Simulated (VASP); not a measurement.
Input of a VASP 6.6.1 run:

The input INCAR:

```
SYSTEM = LaLu2N3
ALGO = Normal
EDIFF = 1E-6
ENCUT = 600
GGA = PE
GGA_COMPAT = .FALSE.
ISIF = 2
ISMEAR = 0
LASPH = .TRUE.
LCHARG = .TRUE.
LELF = .TRUE.
LMAXMIX = 6
LREAL = .FALSE.
LVHAR = .TRUE.
LWAVE = .FALSE.
NBANDS = 47
NELM = 200
PREC = Accurate
SIGMA = 0.15
```

File KPOINTS:

```
k-points
0
G
  3 3 2
  0 0 0
```

The input POSCAR:

```
LaLu2N3
1.0
    3.2399746215      0.0000000000      0.0000000000
    0.0000000000      3.5133026508      0.0000000000
    0.0000000000      0.0000000000      9.1455022400
La Lu N
1 2 3
Direct
    0.5000000000      0.5000000000      0.2679054248
    0.0000000000      0.5000000000      0.9457155676
    0.0000000000      0.0000000000      0.6410123507
    0.5000000000      0.0000000000      0.7977436042
    0.5000000000      0.0000000000      0.0930874476
    0.5000000000      0.5000000000      0.7545355752
```

Potentials or basis: VASP PAW PBE potentials, release 64 (La, Lu, N).

Launch:

```bash
$ cat potpaw_PBE.64/La/POTCAR potpaw_PBE.64/Lu/POTCAR potpaw_PBE.64/N/POTCAR > POTCAR
$ mpirun -np 1 vasp_std > vasp.out
```

Task: Predict the band gap on the k mesh.

Result: Zero (bands 38 and 39 overlap by 0.04 eV).

Task: What does it give for the pressure?

Result: 0.3 GPa.

Task: What does it give for the largest force?

Result: 0.150 eV/Å.

Forces on the atoms (eV/Å):
```
La   0.000  0.000 -0.010
Lu   0.000  0.000  0.062
Lu   0.000  0.000 -0.150
N    0.000  0.000  0.105
N    0.000  0.000  0.017
N    0.000  0.000 -0.026
```

Caveat: the k points lie up to 0.65 Å⁻¹ apart; semilocal functionals underestimate gaps, and a narrow one can read as zero; spin-orbit coupling is left out, which moves the levels of the heavy elements.

The PBE single point behind this (6 atoms in its input) needed 63 s on one MPI rank of Intel Xeon (Emerald Rapids). The host was shared, so the time is rough.
